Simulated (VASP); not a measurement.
# Ge2Sb2Te5 (Cm) in VASP: single point with PBE

Aim: the single point of Ge2Sb2Te5 with PBE.

Everything below comes from runs of VASP 6.6.1. Logs are shortened: lines on timing, memory, paths and dates and some standing lists are left out, and cuts for length are marked.

## 1. The cell of the first run

Symmetry: Cm, No. 8, monoclinic system. The conventional cell has a = 7.385 Å, b = 4.264 Å, c = 18.439 Å, α = 90.00°, β = 101.55°, γ = 90.00°. Ge (site symmetry m) has 6 Te at 2.84 to 3.32 Å within 3.7 Å. Within 3.7 Å of Ge (site symmetry m) lie 6 Te at 2.84 to 3.32 Å. Within 4.0 Å of Sb (site symmetry m) lie 6 Te at 3.02 to 3.19 Å. Within 2.8 Å of Sb (site symmetry m) lie 1 Te at 2.14 Å. Within 4.3 Å of Te (site symmetry m) lie 6 Sb at 3.19 Å and 7 Te at 3.97 to 4.26 Å. Within 2.8 Å of Te (site symmetry m) lie 1 Sb at 2.14 Å. Te (site symmetry m) has 3 Sb at 3.02 Å and 3 Ge at 3.32 Å within 4.0 Å. Within 3.7 Å of Te (site symmetry m) lie 3 Ge at 2.84 Å.

## 2. Single point, PBE (the part above a cut slid along it)

Contents of INCAR:

```
SYSTEM = Ge2Sb2Te5
  PREC = Accurate
  ENCUT = 520
  EDIFF = 1E-6
  ISMEAR = 0
  SIGMA = 0.15
  LREAL = .False.
  LASPH = .True.
  NELM = 80
  ALGO = Normal
  ISIF = 2
  LWAVE = .False.
  LCHARG = .True.
  GGA = PE
  LELF = .True.
  LVHAR = .True.
  NBANDS = 44
```

Contents of KPOINTS:

```
regular mesh
0
Gamma
  11 11 3
  0 0 0
```

Contents of POSCAR:

```
Ge2Sb2Te5
1.0
   -4.2638280272      0.0000000000      0.0000000000
   -2.1319140136     -3.6925833890      0.0000000000
   -3.1978710204     -1.8462916945     18.0657398959
Ge Sb Te
2 2 5
Direct
   -0.2463410870     -0.2463410870      0.4926821739
    0.5857410870      0.5857410870      0.8285178261
    0.1969029650      0.1969029650      0.2728607367
    0.6424970350      0.6424970350      0.0483392633
    0.9197000000      0.9197000000      0.1606000000
   -0.1425017723     -0.1425017723      0.9516702113
    0.4819017723      0.4819017723      0.3695297887
    0.0478313267      0.0478313267      0.5710040133
    0.2915686733      0.2915686733      0.7501959867
```

Potentials or basis: VASP PAW PBE potentials, release 64 (Ge_d, Sb, Te).

Launch:

```
$ cat potpaw_PBE.64/Ge_d/POTCAR potpaw_PBE.64/Sb/POTCAR potpaw_PBE.64/Te/POTCAR > POTCAR
$ mpirun -np 1 vasp_std > vasp.out
```

OUTCAR:

```text
SYSTEM = Ge2Sb2Te5
   PREC = Accurate
   ENCUT = 520
   EDIFF = 1E-6
   ISMEAR = 0
   LREAL = .False.
   LASPH = .True.
   NELM = 80
   ISIF = 2
   GGA = PE

 ion  position               nearest neighbor table
   1  0.754  0.754  0.493-   8 2.84   8 2.84   8 2.84
   2  0.586  0.586  0.829-   9 2.84   9 2.84   9 2.84
   3  0.197  0.197  0.273-   7 3.02   7 3.02   7 3.02   5 3.19   5 3.19   5 3.19
   4  0.642  0.642  0.048-   6 2.14   5 3.19   5 3.19   5 3.19   6 3.70   6 3.70
   5  0.920  0.920  0.161-   3 3.19   4 3.19   3 3.19   4 3.19   3 3.19   4 3.19
   6  0.857  0.857  0.952-   4 2.14   4 3.70   4 3.70
   7  0.482  0.482  0.370-   3 3.02   3 3.02   3 3.02
   8  0.048  0.048  0.571-   1 2.84   1 2.84   1 2.84
   9  0.292  0.292  0.750-   2 2.84   2 2.84   2 2.84

  LATTYP: Found a face centered orthorhombic cell.
 ALAT       =     4.2638280273
 B/A-ratio  =     1.7320508076
 C/A-ratio  =     8.4739533491

  Lattice vectors:

 A1 = (  -3.1978710204,  -1.8462916945,  18.0657398959)
 A2 = (  -1.0659570068,   1.8462916945,  18.0657398959)
 A3 = (  -4.2638280272,   0.0000000000,   0.0000000000)

Analysis of symmetry for initial positions (statically):
=====================================================================
 Subroutine PRICEL returns:
 Original cell was already a primitive cell.

 Routine SETGRP: Setting up the symmetry group for a
 face centered orthorhombic supercell.

 Subroutine GETGRP returns: Found  2 space group operations
 (whereof  2 operations were pure point group operations)
 out of a pool of  8 trial point group operations.

The static configuration has the point symmetry C_1h.

Analysis of symmetry for dynamics (positions and initial velocities):
=====================================================================
 Subroutine PRICEL returns:
 Original cell was already a primitive cell.

 Routine SETGRP: Setting up the symmetry group for a
 face centered orthorhombic supercell.

 Subroutine GETGRP returns: Found  2 space group operations
 (whereof  2 operations were pure point group operations)
 out of a pool of  8 trial point group operations.

The dynamic configuration has the point symmetry C_1h.

 Subroutine INISYM returns: Found  2 space group operations
[... 135 lines left out ...]
   EDIFFG = 0.1E-04   stopping-criterion for IOM
   NSW    =      0    number of steps for IOM
   IBRION =     -1    ionic relax: 0-MD 1-quasi-New 2-CG
   NFREE  =      0    steps in history (QN), initial steepest desc. (CG)
   ISIF   =      2    stress and relaxation
   ISYM   =      2    0-nonsym 1-usesym 2-fastsym
   POTIM  = 0.5000    time-step for ionic-motion
   TEBEG  =    0.0;   TEEND  =   0.0 temperature during run
   PSTRESS=    0.0 pullay stress
   NELECT =      68.0000    total number of electrons
   NUPDOWN=      -1.0000    fix difference up-down
   EMIN   =  10.00;   EMAX   =-10.00  energy-range for DOS
   EFERMI =   0.00;   METHOD = LEGACY
   ISMEAR =     0;   SIGMA  =   0.15  broadening in eV -4-tet -1-fermi 0-gaus
   EFERMI_NEDOS =   21; number of points for ismear=-14 and -15
   IALGO  =     38    algorithm
   IMIX   =      4    mixing-type and parameters
     AMIX     =   0.40;   BMIX     =  1.00
     AMIX_MAG =   1.60;   BMIX_MAG =  1.00
  volume/ion in A,a.u.               =      31.60       213.27
  Fermi-wavevector in a.u.,A,eV,Ry     =   1.016052  1.920060 14.046130  1.032361
  Thomas-Fermi vector in A             =   2.149373
   LORBIT       =      0    0 simple, 1 ext, 2 COOP (PROOUT), +10 PAW based schemes
   GGA     = PE    functional components
   LHFCALC =     F    Hartree Fock is set to
   AEXX    =    0.0000 exact exchange contribution
   IVDW    =     0    specifies the selected vdW correction
   LEPSILON=     F    determine dielectric tensor
   LRPA    =     F    only Hartree local field effects (RPA)
 non-spin polarized calculation
 Gauss-broadening in eV      SIGMA  =   0.15
  energy-cutoff  :      520.00
  volume of cell :      284.44
 maximum number of plane-waves:      7700
   NGX = 15   NGY = 15   NGZ = 69

 number of electron      68.0000003 magnetization

 Free energy of the ion-electron system (eV)
  ---------------------------------------------------
  ext. energy  EPLUGINS =         0.00000000
  ---------------------------------------------------
  free energy    TOTEN  =       -29.71055562 eV

  energy without entropy =      -29.68706129  energy(sigma->0) =      -29.69880845

 E-fermi :   5.6997     XC(G=0):  -9.1616

 val. band max:        5.6833064712   @ k =   0.3636   0.0000   0.0000
 cond. band min:       5.7074877894   @ k =  -0.0909   0.4545   0.3333
 fundamental gap:      0.0241813182
 Fermi energy:         5.6996953818

 k-point     1 :       0.0000    0.0000    0.0000
  band No.  band energies     occupation
      1     -19.0832      2.00000
      2     -19.0813      2.00000
      3     -19.0749      2.00000
      4     -19.0729      2.00000
      5     -19.0720      2.00000
      6     -18.9817      2.00000
[... 1117 lines left out ...]
     43       9.0658      0.00000
     44       9.3739      0.00000

 [... further k-points ...]

------------------------ aborting loop because EDIFF is reached ----------------------------------------

  FORCE on cell =-STRESS in cart. coord.  units (eV):
  Direction    XX          YY          ZZ          XY          YZ          ZX
  --------------------------------------------------------------------------------------
  -------------------------------------------------------------------------------------
  Total        8.5871706      3.7769036     24.5991273      4.1658134      8.5303810     14.7750539
  in kB       48.3698707     21.2745675    138.5621259     23.4652209     48.0499863     83.2250206
  external PRESSURE =      69.4021880 kB  Pullay stress =       0.0000000 kB

 VOLUME and BASIS-vectors are now :
 -----------------------------------------------------------------------------
  energy-cutoff  :      520.00
  volume of cell :      284.44
      direct lattice vectors                 reciprocal lattice vectors
    -4.263828027  0.000000000  0.000000000    -0.234531035  0.135406556 -0.027676696
    -2.131914014 -3.692583389  0.000000000     0.000000000 -0.270813112 -0.027676696
    -3.197871020 -1.846291695 18.065739896     0.000000000  0.000000000  0.055353393

 POSITION                                       TOTAL-FORCE (eV/Angst)
 -----------------------------------------------------------------------------------
     -6.39574     -3.69258      8.90067        -0.002432     -0.001404     -0.058930
     -6.39574     -3.69258     14.96779        -0.016520     -0.009538     -0.160825
     -2.13191     -1.23086      4.92943        -0.177218     -0.102317     -0.295732
     -4.26383     -2.46172      0.87328         7.614145      4.396029     12.625715
     -6.39574     -3.69258      2.90136         0.361074      0.208466      0.797015
     -8.52766     -4.92344     17.19263        -7.994786     -4.615792    -13.040132
     -4.26383     -2.46172      6.67583         0.120901      0.069802      0.152850
     -2.13191     -1.23086     10.31561         0.040144      0.023177      0.031515
     -4.26383     -2.46172     13.55285         0.054692      0.031576     -0.051476
 -----------------------------------------------------------------------------------
    total drift:                                0.000518      0.000299      0.001785

  FREE ENERGIE OF THE ION-ELECTRON SYSTEM (eV)
  ---------------------------------------------------
  free  energy   TOTEN  =       -29.7105556157 eV

  energy  without entropy=      -29.6870612885  energy(sigma->0) =      -29.69880845
```

OSZICAR:

```text
N       E                     dE             d eps       ncg     rms          rms(c)
DAV:   1     0.610358759555E+03    0.61036E+03   -0.27602E+04 11268   0.203E+03
DAV:   2     0.685839328171E+02   -0.54177E+03   -0.52080E+03  9724   0.575E+02
DAV:   3    -0.237537856986E+02   -0.92338E+02   -0.89661E+02 10632   0.153E+02
DAV:   4    -0.298236208830E+02   -0.60698E+01   -0.59953E+01 10808   0.466E+01
DAV:   5    -0.300367068175E+02   -0.21309E+00   -0.21244E+00 12588   0.884E+00    0.140E+01
DAV:   6    -0.298269305180E+02    0.20978E+00   -0.14450E+00 12204   0.478E+00    0.933E+00
DAV:   7    -0.303507642308E+02   -0.52383E+00   -0.51508E+00 11996   0.768E+00    0.295E+00
DAV:   8    -0.296995071947E+02    0.65126E+00   -0.21769E+00 11808   0.555E+00    0.905E-01
DAV:   9    -0.297109793019E+02   -0.11472E-01   -0.24489E-01 10868   0.161E+00    0.582E-01
DAV:  10    -0.297115270895E+02   -0.54779E-03   -0.27931E-02 10560   0.628E-01    0.552E-01
DAV:  11    -0.297112306567E+02    0.29643E-03   -0.20208E-03 12184   0.180E-01    0.484E-01
DAV:  12    -0.297111907025E+02    0.39954E-04   -0.72767E-04 11116   0.122E-01    0.260E-01
DAV:  13    -0.297105349746E+02    0.65573E-03   -0.21069E-03 10664   0.183E-01    0.171E-01
DAV:  14    -0.297105543321E+02   -0.19357E-04   -0.75557E-04  9896   0.918E-02    0.145E-01
DAV:  15    -0.297105553640E+02   -0.10319E-05   -0.50145E-05 10840   0.273E-02    0.106E-01
DAV:  16    -0.297105556157E+02   -0.25164E-06   -0.17405E-06  6980   0.657E-03
   1 F= -.29710556E+02 E0= -.29698808E+02  d E =-.234943E-01
```

stdout:

```text
POSCAR found type information on POSCAR GeSbTe
 POSCAR found :  3 types and       9 ions
 scaLAPACK will be used
 LDA part: xc-table for (Slater+PW92), standard interpolation
 -----------------------------------------------------------------------------
|                                                                             |
|           W    W    AA    RRRRR   N    N  II  N    N   GGGG   !!!           |
|           W    W   A  A   R    R  NN   N  II  NN   N  G    G  !!!           |
|           W    W  A    A  R    R  N N  N  II  N N  N  G       !!!           |
|           W WW W  AAAAAA  RRRRR   N  N N  II  N  N N  G  GGG   !            |
|           WW  WW  A    A  R   R   N   NN  II  N   NN  G    G                |
|           W    W  A    A  R    R  N    N  II  N    N   GGGG   !!!           |
|                                                                             |
|     Your reciprocal lattice and k-lattice belong to different lattice       |
|     classes:                                                                |
|                                                                             |
|        The reciprocal lattice is body-centered orthorhombic,                |
|        whereas your k-lattice is base-centered monoclinic.                  |
|                                                                             |
|     Results are often still useful ...                                      |
|                                                                             |
 -----------------------------------------------------------------------------

 POSCAR, INCAR and KPOINTS ok, starting setup
 FFT: planning ... GRIDC
 FFT: planning ... GRID_SOFT
 FFT: planning ... GRID
 WAVECAR not read
 entering main loop
```

Run time: 12 min. Hardware: 1 thread of Intel Xeon 6975P-C (Granite Rapids), shared host; peak memory 1.1 GiB.

Results:

- Free energy: -29.7106 eV
- Pressure: 6.9 GPa
- Largest force: 15.977 eV/Å
- Band gap on the k mesh: zero (bands 34 and 35 overlap by 0.35 eV)

Forces in eV/Å, atoms in the order of the input:
```
Ge   -0.002  -0.001  -0.059
Ge   -0.017  -0.010  -0.161
Sb   -0.177  -0.102  -0.296
Sb    7.614   4.396  12.626
Te    0.361   0.208   0.797
Te   -7.995  -4.616 -13.040
Te    0.121   0.070   0.153
Te    0.040   0.023   0.032
Te    0.055   0.032  -0.051
```

Stress tensor (GPa, compression positive):
```
 4.84  2.35  8.32
 2.35  2.13  4.80
 8.32  4.80 13.86
```

Levels at points of the mesh, in eV from the Fermi level:
```
           k point  band 30  band 31  band 32  band 33  band 34  band 35  band 36  band 37  band 38  band 39
(0.00, 0.00, 0.00)    -1.30    -1.21    -1.11    -0.66    -0.15     0.32     0.47     0.93     1.23     1.24
```

Caveat: the cell differs from its parent crystal (the part above a cut slid along it); the stress differs along the axes, from 2 to 14 GPa; spin-orbit coupling is left out, which moves the levels of the heavy elements; this functional lacks dispersion, which binds layers or chains, so the pressure and a relaxed spacing across them are unreliable; forces of over 1 eV/Å act on the atoms, so gaps and moduli don't describe the material at rest.

The gap in the log of VASP goes by the Fermi energy; the results here count the filled bands.